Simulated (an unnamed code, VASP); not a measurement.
**TaV in VASP and in the unnamed code**

The input INCAR:

```
SYSTEM = TaV
PREC = Accurate
ENCUT = 600
EDIFF = 1E-7
ISMEAR = -1
SIGMA = 0.05
LREAL = .False.
LASPH = .True.
NELM = 150
ALGO = Normal
ISIF = 3
LWAVE = .False.
LCHARG = .False.
ISPIN = 2
MAGMOM = 0 2
LORBIT = 11
LMAXMIX = 4
GGA = B5
ALDAX = 1.0
AGGAX = 1.0
AGGAC = 1.0
ALDAC = 0.0
IBRION = 2
NSW = 80
EDIFFG = -0.01
```

Contents of KPOINTS:

```
regular mesh
0
Gamma
  7 7 5
  0 0 0
```

File POSCAR:

```
TaV
1.0
    1.6067000000     -2.3077750000      0.0000000000
    1.6067000000      2.3077750000      0.0000000000
    0.0000000000      0.0000000000      4.3413610000
Ta V
1 1
Direct
    0.0000000000      0.0000000000      0.0000000000
    0.5000000000      0.5000000000      0.5000000000
```

Contents of input.yaml:

```yaml
crystal:
  lattice:
    - [1.6067, -2.307775, 0.0]
    - [1.6067, 2.307775, 0.0]
    - [0.0, 0.0, 4.341361]
  atoms:
    - { symbol: Ta, position: [0.0, 0.0, 0.0] }
    - { symbol: V, position: [0.5, 0.5, 0.5], spin: 2.0 }
kpoints:
  mp_grid: { grid: [7, 7, 5] }
scf:
  occupations: { method: fermi_dirac, width: 0.05 }
hamiltonian:
  xc: blyp
  pseudopotentials: { kind: all_electron, lapw: { basis_error: 0.001 } }
magnetization:
  spin_polarized: true
output:
  forces: true
  stress: true
relax:
  f_tol: 0.01
  max_steps: 60
  cell: {}
```

Alike in both runs: task relaxation of cell and atoms; functional BLYP; k mesh 7 × 7 × 5; occupations fermi-dirac, width 0.05 eV; collinear spin.

|  | VASP | unnamed code |
| --- | --- | --- |
| version | VASP 6.6.1 | unnamed code |
| potentials or method | VASP PAW PBE potentials, release 64 (Ta_pv, V_sv), cutoff 600 eV | all-electron LAPW, scalar-relativistic |

The unnamed code gave:

- net moment per atom (μB): 0.15
- size of the moment on the site where the two differ most (μB): 0.25
- relaxed volume (Å³/atom): 16.56
- relaxed length of the cell vector where the two differ most in proportion (Å): 2.850

Task: What did VASP give for the same quantities?

Result: net moment per atom (μB): 0.00; size of the moment on the site where the two differ most (μB): 0.00; relaxed volume (Å³/atom): 16.61; relaxed length of the cell vector where the two differ most in proportion (Å): 2.860.

The net moments are unlike, so the other rows may belong to different states. VASP's potentials were made for PBE, not for BLYP. Site moments also hang on the region over which each program counts them. The unnamed code ran all-electron here, and VASP with PAW potentials.

Spin-orbit coupling is off throughout. Noted on the unnamed code's run: the k mesh is thin for a metal, which can move the energy by tens of meV per atom.

Run times:

- unnamed code: 66 s of wall time on 2 threads of an Intel Xeon 6975P-C (Granite Rapids), started by `dft run input.yaml --threads 2 --pin off --max-ram 6144MiB --backend cpu --events-out ev --progress --plain --runs-dir out`.

Each run was timed once on a host shared with other jobs, which can slow it. The unnamed code's time covers its whole relaxation, of 8 steps. The unnamed code was a development build.
